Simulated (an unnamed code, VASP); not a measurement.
## LiF: VASP beside the unnamed code

```
CELL_PARAMETERS angstrom
0.00000 2.01400 2.05428
2.01400 0.00000 2.05428
2.01400 2.01400 0.00000
ATOMIC_POSITIONS crystal
Li 0.00000 0.00000 0.00000
F 0.50000 0.50000 0.50000
```

Change from the starting cell: zz strain of +2 %.

Alike in both runs: task single point; functional LDA; k mesh 10 × 10 × 10; occupations fermi-dirac, width 0.03 eV; no spin polarisation.

```csv
,VASP,unnamed code
version,VASP 6.6.1,unnamed code
potentials or method,"VASP PAW LDA potentials, release 64 (Li_sv, F), cutoff 750 eV","all-electron LAPW, scalar-relativistic"
```

VASP gave:

- gap on the k mesh at the Fermi level (eV): 8.62
- pressure (GPa): -8.0
- traceless stress, the component that is largest in VASP (GPa): -0.64

**Question.** Estimate the unnamed code's values.

**Answer.** gap on the k mesh at the Fermi level (eV): 8.61; pressure (GPa): -7.4; traceless stress, the component that is largest in VASP (GPa): -0.64.

LDA's correlation is that of Perdew and Zunger in VASP and of Perdew and Wang (1992) in the unnamed code. The unnamed code ran all-electron here, and VASP with PAW potentials.

Cost of the runs:

|  | VASP | unnamed code |
| --- | --- | --- |
| wall time | not given | 8.1 s |
| run on | 1 core | 1 thread |
| processor | Intel Xeon 8259CL | Arm Neoverse V2 |
| launch command | `mpirun -np 1 vasp_std > vasp.out` | `dft run input.yaml --threads 1 --pin off --max-ram 3072MiB --backend cpu --events-out ev --progress --plain --runs-dir out` |

Each run was timed once on a host shared with other jobs, which can slow it. A run may also have computed things that aren't shown. The unnamed code was a development build. These times show the scale of the cost.
